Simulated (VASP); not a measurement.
Set up this calculation in VASP 6.6.1, as the native input.

- Task: single point
- Functional: PBEsol
- Dispersion: D4
- Potentials or basis: VASP PAW PBE potentials, release 64 (Ag, Br)
- Cutoff: 500 eV
- k mesh: 8 × 8 × 8
- Occupations: fermi-dirac, width 0.05 eV
- Spin: no spin polarisation
- Dipole correction: no
- Further INCAR settings: ALGO = Normal; EDIFF = 1e-06; NBANDS = 16

The structure of AgBr lies in POSCAR:

```
AgBr
1.0
    0.0000000000      2.8701500000      2.8701500000
    2.8701500000      0.0000000000      2.8701500000
    2.8701500000      2.8701500000      0.0000000000
Ag Br
1 1
Direct
    0.0000000000      0.0000000000      0.0000000000
    0.5000000000      0.5000000000      0.5000000000
```

One way to write it, as run:

INCAR

```
SYSTEM = AgBr
ALGO = Normal
EDIFF = 1E-6
ENCUT = 500
GGA = PS
GGA_COMPAT = .FALSE.
ISIF = 2
ISMEAR = -1
IVDW = 13
LASPH = .TRUE.
LCHARG = .FALSE.
LREAL = .FALSE.
LWAVE = .FALSE.
NBANDS = 16
NELM = 120
PREC = Accurate
SIGMA = 0.05
```

KPOINTS

```
k-points
0
G
  8 8 8
  0 0 0
```

Potentials or basis: VASP PAW PBE potentials, release 64 (Ag, Br).

The run is started by

```bash
$ cat potpaw_PBE.64/Ag/POTCAR potpaw_PBE.64/Br/POTCAR > POTCAR
$ mpirun -np 1 vasp_std > vasp.out
```

Results of the run:

```yaml
Pressure: -3.0 GPa
Band_gap_on_the_k_mesh: 0.50 eV (least direct gap 2.45 eV)
Dispersion_energy_per_atom: -0.213 eV
```

Caveat: the cell stands under tension; semilocal functionals underestimate gaps, and a narrow one can read as zero; the PAW data sets were made with another functional, which shifts forces and pressure a little.

It took 40 s on 1 thread of Intel Xeon 8259CL, on a shared host, peak memory 0.18 GiB.
